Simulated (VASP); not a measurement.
B9W, 20 atoms in the cell. The cell holds a disordered packing, 20 atoms: a = 5.292 Å, b = 5.617 Å, c = 5.386 Å, α = 90.64°, β = 93.31°, γ = 88.84°. 

| Quantity | Value |
| --- | --- |
| Program | VASP 6.6.1 |
| Task | single point |
| Functional | PBE |
| Potentials or basis | VASP PAW PBE potentials, release 64 (B, W_sv) |
| Cutoff | 420 eV |
| k mesh | 1 × 1 × 1, shifted |
| Occupations | fermi-dirac, width 0.1241 eV |
| Spin | no spin polarisation |
| Dipole correction | no |
| Further INCAR settings | ALGO = Normal; EDIFF = 1e-06; NBANDS = 57; ISYM = 0 |

Potentials or basis: VASP PAW PBE potentials, release 64 (B, W_sv).

Run with:

```bash
$ cat potpaw_PBE.64/B/POTCAR potpaw_PBE.64/W_sv/POTCAR > POTCAR
$ mpirun -np 1 vasp_std > vasp.out
```

Hardware: 1 thread of Intel(R) Xeon(R) Processor (Emerald Rapids), with other jobs on the host.

**Question.** Estimate the wall time of this run.

**Answer.** Wall time 19 s on 1 thread of Intel(R) Xeon(R) Processor (Emerald Rapids), with other jobs on the host, peak memory 0.21 GiB. Counts: scf iterations 16, k points 1.
